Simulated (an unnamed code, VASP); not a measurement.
**Sn in VASP and in the unnamed code**

```
Sn
1.0
    -2.02919    2.02919    1.66076
     2.02919   -2.02919    1.66076
     2.02919    2.02919   -1.66076
Sn
1
Direct
  0.00000 0.00000 0.00000
```

Alike in both runs: task relaxation of cell and atoms; functional r2SCAN; k mesh 16 × 16 × 16; occupations gaussian, width 0.1 eV; no spin polarisation.

|  | VASP | unnamed code |
| --- | --- | --- |
| version | VASP 6.6.1 | unnamed code |
| potentials or method | VASP PAW PBE potentials, release 64 (Sn_d) | scalar-relativistic, plane waves, PAW |
| plane-wave cutoff (eV) | 550 | 500 |
| valence electrons in the cell | 14 | 14 |

|  | VASP | unnamed code | unnamed code less VASP |
| --- | --- | --- | --- |
| gap on the k mesh at the Fermi level, each at its own relaxed structure (eV) | none | none | - |
| relaxed volume (Å³/atom) | 27.17 | 27.14 | -0.021 |
| relaxed length of the cell vector where the two differ most in proportion (Å) | 3.308 | 3.307 | -0.0008 |

VASP's potentials were made for PBE, not for r2SCAN. A gap of «none» marks a metal or a gap that the smearing closes.
